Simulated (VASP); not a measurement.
Here is a VASP 6.6.1 calculation.

The input POSCAR:

```
BN
1.0
    1.8028980000     -1.8028980000      0.0000000000
    0.0000000000      0.0000000000      3.6057950000
  -22.7141210000    -22.7141210000      0.0000000000
B N
16 16
Direct
    0.9985470000      0.0052210000      0.6784570000
    0.9985680000      0.0048250000      0.5196240000
    0.9985870000      0.0046680000      0.3608980000
    0.9985940000      0.9533680000      0.2089360000
    0.9985410000      0.0025120000      0.7594020000
    0.9985570000      0.0048760000      0.5989980000
    0.9985780000      0.0048230000      0.4402520000
    0.9985930000      0.0029870000      0.2818820000
    0.4985330000      0.4533500000      0.7906310000
    0.4985520000      0.5046460000      0.6386680000
    0.4985730000      0.5048330000      0.4799420000
    0.4985900000      0.5052390000      0.3211100000
    0.4985430000      0.5029700000      0.7176840000
    0.4985620000      0.5048040000      0.5593130000
    0.4985830000      0.5049010000      0.4005680000
    0.4985940000      0.5025270000      0.2401650000
    0.9985350000      0.2690240000      0.7973380000
    0.9985520000      0.2547900000      0.6386590000
    0.9985740000      0.2548560000      0.4799370000
    0.9985930000      0.2551880000      0.3211400000
    0.9985430000      0.2538010000      0.7180070000
    0.9985630000      0.2548360000      0.5593050000
    0.9985850000      0.2549200000      0.4005580000
    0.9985960000      0.2596110000      0.2409060000
    0.4985410000      0.7595980000      0.7586600000
    0.4985560000      0.7548940000      0.5990090000
    0.4985800000      0.7548570000      0.4402610000
    0.4985940000      0.7538160000      0.2815600000
    0.4985460000      0.7551720000      0.6784270000
    0.4985680000      0.7548480000      0.5196300000
    0.4985890000      0.7548120000      0.3609080000
    0.4985930000      0.7690410000      0.2022280000
```

Contents of INCAR.step1:

```
ALGO = Normal
EDIFF = 1E-5
ENCUT = 520
GGA = PE
ISIF = 2
ISMEAR = -1
LASPH = T
LCHARG = F
LREAL = Auto
LUSENCCL = F
LWAVE = T
NBANDS = 86
NELM = 100
PREC = Accurate
SIGMA = 0.05
```

The input INCAR.step2:

```
ALGO = Normal
EDIFF = 1E-7
ENCUT = 520
GGA = PE
HFSCREEN = 0.2079
ISIF = 2
ISMEAR = -1
ISTART = 1
LASPH = T
LCHARG = F
LHFCALC = T
LREAL = Auto
LUSENCCL = F
LWAVE = F
NBANDS = 86
NELM = 100
PREC = Accurate
PRECFOCK = Fast
SIGMA = 0.05
```

The input KPOINTS:

```
k-points
0
Gamma
  4 3 1
```

Potentials or basis: VASP PAW PBE potentials, release 64 (B, N).

Run with:

```console
$ cat potpaw_PBE.64/B/POTCAR potpaw_PBE.64/N/POTCAR > POTCAR
$ cp INCAR.step1 INCAR
$ mpirun -np 1 vasp_std > vasp.out
$ cp INCAR.step2 INCAR
$ mpirun -np 1 vasp_std > vasp.out
```

Question: Estimate the band gap on the k mesh.

Answer: 3.94 eV (least direct gap 4.52 eV).

Question: What does it give for the largest force?

Answer: 0.165 eV/Å.

Forces on the atoms (eV/Å):
```
B   -0.002 -0.002 -0.022
B    0.001  0.001 -0.023
B   -0.002 -0.003 -0.021
B    0.003  0.003 -0.059
B    0.004  0.004 -0.034
B    0.001  0.002 -0.023
B    0.000 -0.001 -0.023
B   -0.010 -0.011 -0.004
B   -0.002 -0.002 -0.059
B    0.000  0.001 -0.020
B    0.000  0.000 -0.021
B    0.001  0.001 -0.021
B    0.009  0.009 -0.004
B   -0.001 -0.001 -0.021
B   -0.001  0.000 -0.023
B   -0.003 -0.004 -0.034
N    0.068  0.068  0.133
N   -0.001 -0.001  0.022
N    0.000  0.000  0.022
N    0.000  0.001  0.015
N    0.012  0.012  0.019
N   -0.001  0.000  0.023
N    0.001  0.000  0.019
N   -0.004 -0.004 -0.047
N    0.004  0.004 -0.048
N    0.000  0.001  0.020
N    0.000  0.001  0.022
N   -0.012 -0.012  0.019
N    0.000  0.000  0.015
N    0.001  0.001  0.022
N    0.002  0.002  0.022
N   -0.069 -0.069  0.133
```

Caveat: the k points lie up to 0.62 Å⁻¹ apart; there is no dipole correction, which matters where the two faces differ; the PAW data sets were made with another functional, which shifts forces and pressure a little.

The HSE06 single point behind this (32 atoms in its input) took 6.8 min of wall time on one NVIDIA H100 GPU, with one MPI rank of Intel Xeon 8481C. The host was shared with other jobs, which can slow a run.
